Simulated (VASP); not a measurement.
# Mg13Zn3S16 (P1) in VASP: relaxation of volume and atoms at fixed shape with PBEsol

Aim: the relaxation of volume and atoms at fixed shape of Mg13Zn3S16 with PBEsol.

Everything below comes from runs of VASP 6.6.1. Logs are shortened: lines on timing, memory, paths and dates and some standing lists are left out, and cuts for length are marked.

## Step 1: The cell of the first run

The typed cell holds 64 atoms: a = 11.191 Å, b = 11.191 Å, c = 11.191 Å, α = 90.00°, β = 90.00°, γ = 90.00°.

## Step 2: Relaxation of volume and atoms at fixed shape, PBEsol

File INCAR:

```
PREC = Accurate ; ENCUT = 600
EDIFF = 1E-7 ; ISMEAR = -1
SIGMA = 0.05 ; LREAL = Auto
LASPH = True ; NELM = 120
ALGO = Normal ; ISIF = 8
LWAVE = False ; LCHARG = False
GGA = PS ; IBRION = 2
NSW = 100 ; EDIFFG = -0.03
ISYM = 0 ; GGA_COMPAT = False
NELMIN = 4 ; NCORE = 4
```

File KPOINTS:

```
Automatic mesh
0
Gamma
  1 1 1
  0.25 0.25 0.25
```

File POSCAR:

```
Mg13Zn3S16
1.0
   11.1908650000      0.0000000000      0.0000000000
    0.0000000000     11.1908650000      0.0000000000
    0.0000000000      0.0000000000     11.1908650000
Zn Mg S
6 26 32
Direct
    0.9963200000      0.0005170000      0.0012200000
    0.9994630000      0.4960010000      0.0015710000
    0.7489420000      0.2497790000      0.4968100000
    0.2504140000      0.9991720000      0.7518920000
    0.7496320000      0.9996930000      0.2474590000
    0.9986090000      0.2510810000      0.7502740000
    0.9983030000      0.9996430000      0.4958750000
    0.0009930000      0.5028600000      0.4975270000
    0.5018580000      0.9956690000      0.0000460000
    0.5025580000      0.9992460000      0.5010380000
    0.5025180000      0.5021920000      0.0010480000
    0.4989660000      0.4970370000      0.4983520000
    0.2523320000      0.2495010000      0.0006530000
    0.2501890000      0.2476100000      0.5011580000
    0.2497440000      0.7489480000      0.0014060000
    0.2521960000      0.7517140000      0.4988390000
    0.7504100000      0.2518050000      0.0021680000
    0.7493470000      0.7494730000      0.0030650000
    0.7495570000      0.7476930000      0.4991650000
    0.2503990000      0.0000380000      0.2515570000
    0.2478860000      0.5027670000      0.2531230000
    0.2506460000      0.5043400000      0.7528650000
    0.7511660000      0.9985350000      0.7496140000
    0.7509350000      0.5002540000      0.2491360000
    0.7507340000      0.5010820000      0.7529800000
    0.0031790000      0.2501310000      0.2469600000
    0.0013110000      0.7498830000      0.2500730000
    0.9995710000      0.7478520000      0.7510810000
    0.4988700000      0.2498080000      0.2513970000
    0.5012780000      0.2500350000      0.7520090000
    0.4999200000      0.7499750000      0.2490720000
    0.4990570000      0.7508710000      0.7517970000
    0.1247820000      0.1248310000      0.1228890000
    0.1239660000      0.1253440000      0.6239020000
    0.1256730000      0.6266100000      0.1216890000
    0.1245220000      0.6247080000      0.6242870000
    0.6285500000      0.1236330000      0.1257430000
    0.6269990000      0.1233200000      0.6233830000
    0.6244290000      0.6237220000      0.1268120000
    0.6255210000      0.6233040000      0.6225370000
    0.3747660000      0.3756550000      0.1239830000
    0.3748100000      0.3750770000      0.6276640000
    0.3742220000      0.8780020000      0.1249250000
    0.3731030000      0.8770620000      0.6248080000
    0.8759650000      0.3736360000      0.1259030000
    0.8737250000      0.3748590000      0.6226990000
    0.8751790000      0.8756270000      0.1233170000
    0.8771810000      0.8725190000      0.6255440000
    0.3743010000      0.1275960000      0.3724390000
    0.3772710000      0.1204120000      0.8726150000
    0.3747340000      0.6254530000      0.3750920000
    0.3749420000      0.6261950000      0.8731320000
    0.8754940000      0.1246500000      0.3734340000
    0.8766880000      0.1253080000      0.8741550000
    0.8761640000      0.6243970000      0.3734450000
    0.8738950000      0.6236610000      0.8754780000
    0.1277940000      0.3746050000      0.3780200000
    0.1244240000      0.3745350000      0.8773930000
    0.1265590000      0.8746160000      0.3782040000
    0.1275990000      0.8737060000      0.8749050000
    0.6243330000      0.3765550000      0.3751710000
    0.6227850000      0.3763810000      0.8754750000
    0.6239500000      0.8761470000      0.3749810000
    0.6235390000      0.8765770000      0.8748350000
```

Potentials or basis: VASP PAW PBE potentials, release 64 (Zn, Mg, S).

The run is started by

```sh
$ cat potpaw_PBE.64/Zn/POTCAR potpaw_PBE.64/Mg/POTCAR potpaw_PBE.64/S/POTCAR > POTCAR
$ mpirun -np 4 vasp_std > vasp.out
```

OUTCAR:

```text
PREC = Accurate
   ENCUT = 600
   EDIFF = 1E-7
   ISMEAR = -1
   LREAL = Auto
   LASPH = True
   NELM = 120
   ISIF = 8
   GGA = PS
   IBRION = 2
   NSW = 100
   EDIFFG = -0.03
   ISYM = 0
   NELMIN = 4

 ion  position               nearest neighbor table
   1  0.996  0.001  0.001-  47 2.38  54 2.40  33 2.42  60 2.48
   2  0.999  0.496  0.002-  45 2.39  58 2.39  35 2.44  56 2.45
   3  0.749  0.250  0.497-  61 2.41  38 2.42  53 2.42  46 2.43
   4  0.250  0.999  0.752-  50 2.38  60 2.40  44 2.40  34 2.46
   5  0.750  1.000  0.247-  37 2.37  47 2.41  63 2.43  53 2.43
   6  0.999  0.251  0.750-  54 2.40  46 2.43  58 2.43  34 2.44
[... 56 lines left out ...]
  63  0.624  0.876  0.375-  10 2.39  31 2.43   5 2.43  19 2.44
  64  0.624  0.877  0.875-   9 2.37  32 2.41  23 2.42  18 2.46

IMPORTANT INFORMATION: All symmetrisations will be switched off!
NOSYMM: (Re-)initialisation of all symmetry stuff for point group C_1.

----------------------------------------------------------------------------------------

                                     Primitive cell

  volume of cell :    1401.4931

  direct lattice vectors                    reciprocal lattice vectors
    11.190865000  0.000000000  0.000000000     0.089358597  0.000000000  0.000000000
     0.000000000 11.190865000  0.000000000     0.000000000  0.089358597  0.000000000
     0.000000000  0.000000000 11.190865000     0.000000000  0.000000000  0.089358597

  length of vectors
    11.190865000 11.190865000 11.190865000     0.089358597  0.089358597  0.089358597

  position of ions in fractional coordinates (direct lattice)
     0.996320000  0.000517000  0.001220000
     0.999463000  0.496001000  0.001571000
     0.748942000  0.249779000  0.496810000
     0.250414000  0.999172000  0.751892000
     0.749632000  0.999693000  0.247459000
     0.998609000  0.251081000  0.750274000
[... 56 lines left out ...]
     0.623950000  0.876147000  0.374981000
     0.623539000  0.876577000  0.874835000

  ion indices of the primitive-cell ions
   primitive index   ion index
                 1           1
                 2           2
                 3           3
                 4           4
                 5           5
                 6           6
[... 56 lines left out ...]
                63          63
                64          64

----------------------------------------------------------------------------------------

 KPOINTS: Automatic mesh

Automatic generation of k-mesh.
 Grid dimensions read from file:
 generate k-points for:    1    1    1

 Generating k-lattice:

  Cartesian coordinates                     Fractional coordinates (reciprocal lattice)
     0.089358597  0.000000000  0.000000000     1.000000000  0.000000000  0.000000000
     0.000000000  0.089358597  0.000000000     0.000000000  1.000000000  0.000000000
     0.000000000  0.000000000  0.089358597     0.000000000  0.000000000  1.000000000

  Length of vectors
     0.089358597  0.089358597  0.089358597

  Shift w.r.t. Gamma in fractional coordinates (k-lattice)
     0.250000000  0.250000000  0.250000000

 Subroutine IBZKPT returns following result:
 ===========================================

 Found      4 irreducible k-points:

 Following reciprocal coordinates:
            Coordinates               Weight
  0.250000  0.250000  0.250000      2.000000
 -0.250000  0.250000  0.250000      2.000000
 -0.250000 -0.250000  0.250000      2.000000
  0.250000 -0.250000  0.250000      2.000000
   k-points           NKPTS =      4   k-points in BZ     NKDIM =      4   number of bands    NBANDS=    191
   number of dos      NEDOS =    301   number of ions     NIONS =     64
   total plane-waves  NPLWV = 729000
   dimension x,y,z NGX =    90 NGY =   90 NGZ =   90
   dimension x,y,z NGXF=   180 NGYF=  180 NGZF=  180
   ions per type =               6  26  32
   NGX,Y,Z   is equivalent  to a cutoff of  13.37, 13.37, 13.37 a.u.
   NGXF,Y,Z  is equivalent  to a cutoff of  26.74, 26.74, 26.74 a.u.
 SYSTEM =  unknown system
   PREC   = accura    normal or accurate (medium, high low for compatibility)
   ISTART =      0    job   : 0-new  1-cont  2-samecut
   ICHARG =      2    charge: 1-file 2-atom 10-const
   ISPIN  =      1    spin polarized calculation?
   LNONCOLLINEAR =      F non collinear calculations
   LSORBIT =      F    spin-orbit coupling
   LASPH  =      T    aspherical Exc in radial PAW
   ENCUT  =  600.0 eV  44.10 Ry    6.64 a.u.  22.35 22.35 22.35*2*pi/ulx,y,z
   NELM   =    120;   NELMIN=  4; NELMDL= -5     # of ELM steps
   EDIFF  = 0.1E-06   stopping-criterion for ELM
   LREAL  =      T    real-space projection
   EDIFFG = -.3E-01   stopping-criterion for IOM
   NSW    =    100    number of steps for IOM
   IBRION =      2    ionic relax: 0-MD 1-quasi-New 2-CG
   NFREE  =      1    steps in history (QN), initial steepest desc. (CG)
   ISIF   =      8    stress and relaxation
   ISYM   =      0    0-nonsym 1-usesym 2-fastsym
   POTIM  = 0.5000    time-step for ionic-motion
   TEBEG  =    0.0;   TEEND  =   0.0 temperature during run
   PSTRESS=    0.0 pullay stress
   NELECT =     316.0000    total number of electrons
   NUPDOWN=      -1.0000    fix difference up-down
   EMIN   =  10.00;   EMAX   =-10.00  energy-range for DOS
   EFERMI =   0.00;   METHOD = LEGACY
   ISMEAR =    -1;   SIGMA  =   0.05  broadening in eV -4-tet -1-fermi 0-gaus
   EFERMI_NEDOS =   21; number of points for ismear=-14 and -15
   IALGO  =     38    algorithm
   IMIX   =      4    mixing-type and parameters
     AMIX     =   0.40;   BMIX     =  1.00
     AMIX_MAG =   1.60;   BMIX_MAG =  1.00
  volume/ion in A,a.u.               =      21.90       147.78
  Fermi-wavevector in a.u.,A,eV,Ry     =   0.996415  1.882951 13.508444  0.992843
  Thomas-Fermi vector in A             =   2.128502
   LORBIT       =      0    0 simple, 1 ext, 2 COOP (PROOUT), +10 PAW based schemes
   GGA     = PS    functional components
   LHFCALC =     F    Hartree Fock is set to
   AEXX    =    0.0000 exact exchange contribution
   IVDW    =     0    specifies the selected vdW correction
   LEPSILON=     F    determine dielectric tensor
   LRPA    =     F    only Hartree local field effects (RPA)
 conjugate gradient relaxation of ions
 non-spin polarized calculation
  energy-cutoff  :      600.00
  volume of cell :     1401.49
 maximum number of plane-waves:     46769
 NGX is ok and might be reduce to    90

--------------------------------------- Ionic step        1  -------------------------------------------

 number of electron     316.0000031 magnetization

 Free energy of the ion-electron system (eV)
  ---------------------------------------------------
  ext. energy  EPLUGINS =         0.00000000
  ---------------------------------------------------
  free energy    TOTEN  =      -276.12703569 eV

  energy without entropy =     -276.12703569  energy(sigma->0) =     -276.12703569

------------------------ aborting loop because EDIFF is reached ----------------------------------------

  FORCE on cell =-STRESS in cart. coord.  units (eV):
  Direction    XX          YY          ZZ          XY          YZ          ZX
  --------------------------------------------------------------------------------------
  -------------------------------------------------------------------------------------
  Total        0.9883073      0.8597042      0.8997624      1.5329340      0.4456715     -0.2145432
  in kB        1.1298261      0.9828080      1.0286022      1.7524396      0.5094886     -0.2452643
  external PRESSURE =       1.0470788 kB  Pullay stress =       0.0000000 kB
[... 275 lines left out ...]
  FREE ENERGIE OF THE ION-ELECTRON SYSTEM (eV)
  ---------------------------------------------------
  free  energy   TOTEN  =      -276.7610613819 eV

  energy  without entropy=     -276.7610613819  energy(sigma->0) =     -276.76106138

[... ionic steps 4 to 9 ...]

--------------------------------------- Ionic step       10  -------------------------------------------

 number of electron     315.9999966 magnetization

------------------------ aborting loop because EDIFF is reached ----------------------------------------
[... 191 lines left out ...]
--------------------------------------- Ionic step       12  -------------------------------------------

 number of electron     315.9999956 magnetization

 Free energy of the ion-electron system (eV)
  ---------------------------------------------------
  ext. energy  EPLUGINS =         0.00000000
  ---------------------------------------------------
  free energy    TOTEN  =      -276.96233453 eV

  energy without entropy =     -276.96233453  energy(sigma->0) =     -276.96233453

 E-fermi :   2.5093     XC(G=0):  -8.8355

 val. band max:        1.2569129885   @ k =   0.2500  -0.2500   0.2500
 cond. band min:       4.9762732546   @ k =   0.2500   0.2500   0.2500
 fundamental gap:      3.7193602661
 Fermi energy:         2.5093438768

 k-point     1 :       0.2500    0.2500    0.2500
  band No.  band energies     occupation
      1     -10.3934      2.00000
      2     -10.1966      2.00000
      3     -10.1173      2.00000
      4     -10.0749      2.00000
      5      -9.9464      2.00000
      6      -9.8865      2.00000
[... 162 lines left out ...]
    169       6.0994      0.00000
    170       6.1379      0.00000

 k-point     2 :      -0.2500    0.2500    0.2500
  band No.  band energies     occupation
      1     -10.3918      2.00000
      2     -10.1994      2.00000
      3     -10.1421      2.00000
      4     -10.0352      2.00000
      5      -9.9460      2.00000
      6      -9.9102      2.00000
[... 162 lines left out ...]
    169       6.1269      0.00000
    170       6.1542      0.00000

 k-point     3 :      -0.2500   -0.2500    0.2500
  band No.  band energies     occupation
      1     -10.3929      2.00000
      2     -10.1968      2.00000
      3     -10.1338      2.00000
      4     -10.0454      2.00000
      5      -9.9570      2.00000
      6      -9.9150      2.00000
[... 162 lines left out ...]
    169       6.1256      0.00000
    170       6.1908      0.00000

 k-point     4 :       0.2500   -0.2500    0.2500
  band No.  band energies     occupation
      1     -10.3938      2.00000
      2     -10.1919      2.00000
      3     -10.1215      2.00000
      4     -10.0794      2.00000
      5      -9.9437      2.00000
      6      -9.8911      2.00000
[... 162 lines left out ...]
    169       6.1014      0.00000
    170       6.1432      0.00000
 [bands above 170 left out]

------------------------ aborting loop because EDIFF is reached ----------------------------------------

  FORCE on cell =-STRESS in cart. coord.  units (eV):
  Direction    XX          YY          ZZ          XY          YZ          ZX
  --------------------------------------------------------------------------------------
  -------------------------------------------------------------------------------------
  Total        0.2255565      0.1360657      0.0014157      0.0500035     -0.0715621      0.1052128
  in kB        0.2579596      0.1556127      0.0016191      0.0571870     -0.0818426      0.1203275
  external PRESSURE =       0.1383971 kB  Pullay stress =       0.0000000 kB
[... 79 lines left out ...]
  FREE ENERGIE OF THE ION-ELECTRON SYSTEM (eV)
  ---------------------------------------------------
  free  energy   TOTEN  =      -276.9623345284 eV

  energy  without entropy=     -276.9623345283  energy(sigma->0) =     -276.96233453

 reached required accuracy - stopping structural energy minimisation
```

Wall time 50 min (4 MPI ranks of AMD EPYC 9R45 (Zen 5), shared host); peak memory 0.61 GiB.

What came out:

```
Free energy                           : -276.9623 eV
Relaxed volume                        : 21.89 Å³/atom
Relaxed cell                          : a = 11.189 Å, b = 11.189 Å, c = 11.189 Å, α = 90.00°, β = 90.00°, γ = 90.00°
Space group after relaxing (to 0.1 Å) : P1 (No. 1)
Energy gained by relaxing             : 13.1 meV/atom
Ionic steps                           : 12
Pressure after relaxing               : 0.0 GPa
Largest force after relaxing          : 0.023 eV/Å
Band gap on the k mesh                : 3.72 eV
```

Forces in eV/Å, atoms in the order of the input:
```
Zn   0.009 -0.004  0.006
Zn   0.002  0.020 -0.010
Zn   0.003 -0.005  0.012
Zn   0.015  0.003 -0.004
Zn  -0.004  0.005  0.000
Zn   0.004 -0.003  0.000
Mg   0.012  0.004 -0.002
Mg   0.002 -0.009  0.001
Mg  -0.005  0.005 -0.005
Mg  -0.004 -0.009  0.003
Mg   0.000 -0.013  0.001
Mg   0.011  0.012  0.001
Mg  -0.007  0.010  0.004
Mg   0.000  0.002 -0.005
Mg  -0.007 -0.009 -0.002
Mg   0.003  0.002 -0.005
Mg  -0.004  0.002  0.003
Mg   0.002  0.006 -0.003
Mg  -0.010 -0.004  0.001
Mg   0.005 -0.008  0.005
Mg   0.011 -0.007 -0.005
Mg   0.005  0.003 -0.009
Mg  -0.011  0.002  0.002
Mg  -0.002  0.006  0.005
Mg   0.000 -0.004  0.001
Mg  -0.012  0.001  0.003
Mg   0.000 -0.003  0.001
Mg   0.005 -0.001  0.001
Mg  -0.001 -0.001  0.007
Mg  -0.012  0.004 -0.001
Mg   0.002 -0.010  0.006
Mg  -0.007  0.000 -0.001
S   -0.004 -0.002  0.015
S    0.015  0.003 -0.001
S   -0.002 -0.005  0.004
S   -0.009  0.002 -0.007
S    0.002  0.001  0.001
S   -0.005 -0.002  0.004
S   -0.001 -0.006 -0.013
S    0.014  0.017  0.004
S    0.011 -0.001  0.002
S    0.008  0.002 -0.011
S    0.006  0.003  0.002
S   -0.009 -0.014  0.006
S    0.001  0.009 -0.007
S    0.004 -0.007 -0.004
S   -0.004  0.001  0.002
S   -0.004 -0.003  0.002
S   -0.008  0.000 -0.017
S    0.005  0.002  0.005
S   -0.008  0.000 -0.010
S    0.012 -0.009 -0.002
S   -0.004 -0.004  0.006
S    0.000 -0.007  0.008
S    0.002 -0.001  0.006
S   -0.005  0.004 -0.004
S    0.000  0.006 -0.011
S   -0.009  0.011  0.005
S    0.004 -0.003 -0.006
S   -0.004  0.004  0.003
S    0.004  0.002  0.004
S   -0.007  0.003  0.002
S    0.009 -0.008 -0.005
S   -0.016  0.002  0.005
```

Step by step:
```
step  energy change (eV)  largest force (eV/Å)  pressure (GPa)  volume (Å³)
   1              0.0000                0.8929            0.10      1401.49
   2             -0.4649                0.5376           -0.11      1404.40
   3             -0.6340                0.3271           -0.25      1407.46
   4             -0.7343                0.2124            0.08      1399.46
   5             -0.7636                0.1716            0.41      1392.08
   6             -0.8079                0.1163           -0.11      1403.63
   7             -0.8085                0.1160           -0.17      1405.03
   8             -0.8264                0.0609           -0.03      1401.74
   9             -0.8283                0.0705            0.04      1400.28
  10             -0.8330                0.0370            0.00      1401.17
  11             -0.8338                0.0413           -0.02      1401.73
  12             -0.8353                0.0226            0.01      1400.92
```

Final structure:
```
CELL_PARAMETERS angstrom
11.18935 0.00000 0.00000
0.00000 11.18935 0.00000
0.00000 0.00000 11.18935
ATOMIC_POSITIONS crystal
Zn 0.99995 0.00278 0.99804
Zn 0.99976 0.49769 0.99816
Zn 0.75253 0.24771 0.49930
Zn 0.24593 0.00225 0.75240
Zn 0.75231 0.00254 0.24913
Zn 0.99960 0.24813 0.75147
Mg 0.99765 0.00265 0.50199
Mg 0.99894 0.49620 0.50137
Mg 0.50093 0.99931 0.99963
Mg 0.50211 0.00253 0.49978
Mg 0.50002 0.49985 0.00009
Mg 0.50132 0.49759 0.50066
Mg 0.24547 0.24756 0.99595
Mg 0.24831 0.24787 0.50456
Mg 0.24670 0.75223 0.99843
Mg 0.24950 0.75234 0.50226
Mg 0.75565 0.24833 0.99998
Mg 0.75374 0.75169 0.00165
Mg 0.75075 0.75105 0.49805
Mg 0.24806 0.00051 0.24870
Mg 0.24798 0.49942 0.24836
Mg 0.24619 0.49864 0.75237
Mg 0.75466 0.00263 0.74953
Mg 0.75271 0.49818 0.25003
Mg 0.75330 0.49577 0.75015
Mg 0.99805 0.24816 0.24811
Mg 0.99885 0.75246 0.24627
Mg 0.00133 0.75108 0.75353
Mg 0.50328 0.24811 0.25114
Mg 0.50118 0.24769 0.74877
Mg 0.50181 0.75191 0.25025
Mg 0.49884 0.75235 0.74977
S 0.12006 0.12085 0.12054
S 0.12292 0.12501 0.63487
S 0.11959 0.62102 0.11852
S 0.12367 0.62475 0.62574
S 0.63080 0.12138 0.12711
S 0.63164 0.12889 0.62114
S 0.62671 0.62495 0.12586
S 0.62636 0.62488 0.62572
S 0.37419 0.37138 0.12374
S 0.37406 0.37491 0.62734
S 0.37417 0.87458 0.12477
S 0.37016 0.88331 0.62983
S 0.88027 0.37889 0.12072
S 0.87614 0.36270 0.62508
S 0.87631 0.88697 0.12359
S 0.87581 0.87339 0.62578
S 0.37347 0.12538 0.37542
S 0.37167 0.12063 0.87068
S 0.37533 0.62539 0.37555
S 0.37336 0.62564 0.87505
S 0.86784 0.12532 0.37431
S 0.88427 0.12514 0.87466
S 0.87695 0.62490 0.37448
S 0.87953 0.62054 0.87929
S 0.12466 0.37160 0.37516
S 0.11457 0.37391 0.87394
S 0.12314 0.87639 0.37556
S 0.12355 0.88479 0.87595
S 0.63175 0.37016 0.37961
S 0.62590 0.37206 0.87634
S 0.63059 0.88107 0.37008
S 0.62830 0.87588 0.87378
```

Levels at points of the mesh, in eV from the valence-band top:
| k point | band 156 | band 157 | band 158 | band 159 | band 160 | band 161 |
| --- | --- | --- | --- | --- | --- | --- |
| (0.25, 0.25, 0.25) | -0.17 | -0.01 | 0.00 | 3.72 | 4.03 | 4.04 |

Caveat: the PAW data sets were made with another functional, which shifts forces and pressure a little; a shifted mesh leaves out Γ, where band edges can lie.
